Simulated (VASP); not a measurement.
Here is a VASP 6.6.1 calculation.

The input POSCAR:

```
C
1.0
    0.0000000000      2.1267565393      3.5617636578
    1.2831776585      0.0000000000      3.5617636578
    1.2831776585      2.1267565393      0.0000000000
C
2
Direct
    0.1667039277      0.8332960723      0.1667039277
    0.8332960723      0.1667039277      0.8332960723
```

Contents of INCAR.step1:

```
PREC     = Accurate       # precision mode
ENCUT    = 520            # plane-wave cutoff, eV
ISMEAR   = 0              # smearing method
SIGMA    = 0.05           # smearing width, eV
LREAL    = F              # projectors in reciprocal space
LASPH    = T              # aspherical terms in the spheres
NELM     = 60             # most SCF steps
NBANDS   = 11             # bands
GGA      = PE             # functional
ALGO     = Normal         # electronic algorithm
EDIFF    = 1E-4           # SCF threshold, eV
LWAVE    = T              # write WAVECAR
LCHARG   = F              # write CHGCAR
```

File INCAR.step2:

```
PREC     = Accurate       # precision mode
ENCUT    = 520            # plane-wave cutoff, eV
EDIFF    = 1E-6           # SCF threshold, eV
ISMEAR   = 0              # smearing method
SIGMA    = 0.05           # smearing width, eV
LREAL    = F              # projectors in reciprocal space
LASPH    = T              # aspherical terms in the spheres
NELM     = 60             # most SCF steps
ALGO     = Normal         # electronic algorithm
ISIF     = 2              # what is computed and relaxed
LWAVE    = F              # write WAVECAR
LCHARG   = F              # write CHGCAR
METAGGA  = R2SCAN         # meta-GGA
LMIXTAU  = T            
NBANDS   = 11             # bands
ISTART   = 1
```

The input KPOINTS:

```
Automatic mesh
0
Gamma
  14 14 14
```

Potentials or basis: VASP PAW PBE potentials, release 64 (C).

Launch:

```bash
$ cat potpaw_PBE.64/C/POTCAR > POTCAR
$ cp INCAR.step1 INCAR
$ mpirun -np 1 vasp_std > vasp.out
$ cp INCAR.step2 INCAR
$ mpirun -np 1 vasp_std > vasp.out
```

Q: Predict the pressure.

A: -15.1 GPa.

Q: Estimate the largest force.

A: 0.347 eV/Å.

Stress tensor (GPa, compression positive):
```
-40.49   0.00   0.00
  0.00  -4.80   0.00
  0.00   0.00   0.00
```

Caveat: the cell differs from its parent crystal (strain +0.0450 x Voigt [1, 0, 0, 0, 0, 0]); the stress differs along the axes, from -40 to -0 GPa; the PAW data sets were made with another functional, which shifts forces and pressure a little.

The r2SCAN single point behind this (2 atoms in its input) took 3.3 min on one MPI rank of Intel Xeon Platinum 8488C (Sapphire Rapids). The host was shared with other jobs, which can slow a run.
